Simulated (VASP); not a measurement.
Set up this calculation in VASP 6.6.1, as the native input.

* Task: single point
* Functional: LDA
* Potentials or basis: VASP PAW LDA potentials, release 64 (Os, Te)
* Cutoff: 600 eV
* k mesh: 5 × 5 × 5
* Occupations: gaussian, width 0.05 eV
* Spin: collinear spin
* Starting moments: [2.0, 0.0, 0.0] μB
* Fixed moment: 2 μB
* Hubbard terms: Os d U = 3.0 eV
* Dipole correction: no
* Further INCAR settings: ALGO = Normal; EDIFF = 1e-06; NBANDS = 21

The structure of Te2Os lies in POSCAR:

```
Te2Os
1.0
    0.0000000000      3.3554655800      3.3554655800
    3.3554655800      0.0000000000      3.3554655800
    3.3554655800      3.3554655800      0.0000000000
Os Te
1 2
Direct
    0.0000000000      0.0000000000      0.0000000000
    0.2500000000      0.2500000000      0.2500000000
    0.7500000000      0.7500000000      0.7500000000
```

These files were run (other wordings do the same):

INCAR

```
SYSTEM = Te2Os
PREC     = Accurate       ! precision mode
ENCUT    = 600            ! plane-wave cutoff, eV
EDIFF    = 1E-6           ! SCF threshold, eV
ISMEAR   = 0              ! smearing method
SIGMA    = 0.05           ! smearing width, eV
LREAL    = .FALSE.        ! projectors in reciprocal space
LASPH    = .TRUE.         ! aspherical terms in the spheres
NELM     = 200            ! most SCF steps
ALGO     = Normal         ! electronic algorithm
ISIF     = 2              ! what is computed and relaxed
LWAVE    = .FALSE.        ! write WAVECAR
LCHARG   = .FALSE.        ! write CHGCAR
ISPIN    = 2              ! spin polarisation
MAGMOM   = 2 0 0          ! initial moments
LORBIT   = 11             ! projections on sites
NUPDOWN  = 2.0            ! fixed moment
LMAXMIX  = 4              ! l up to which the mixer works
LDAU     = .TRUE.         ! DFT+U
LDAUTYPE = 2            
LDAUL    = 2 -1           ! shell
LDAUU    = 3 0            ! U, eV
LDAUJ    = 0 0          
LDAUPRINT= 1            
GGA      = CA             ! functional
NBANDS   = 21             ! bands
GGA_COMPAT= .FALSE.
```

KPOINTS

```
Automatic mesh
0
G
  5 5 5
  0 0 0
```

Potentials or basis: VASP PAW LDA potentials, release 64 (Os, Te).

Run with:

```bash
$ cat potpaw_LDA.64/Os/POTCAR potpaw_LDA.64/Te/POTCAR > POTCAR
$ mpirun -np 1 vasp_std > vasp.out
```

Results of the run:

* Pressure: -7.9 GPa
* Net moment: 2.00 μB per cell
* Site moments: Os +1.82; Te +0.12 μB
* Valence electrons inside the program's atomic spheres: Os 7.37; Te 3.31

Caveat: the cell stands under tension; the total moment is fixed, so each spin has its own Fermi level and the state may be an excited one; the U is typed as a test and isn't derived for this compound.

It used 68 s of CPU time on 1 thread of Intel Xeon 8481C, with other jobs on the host.
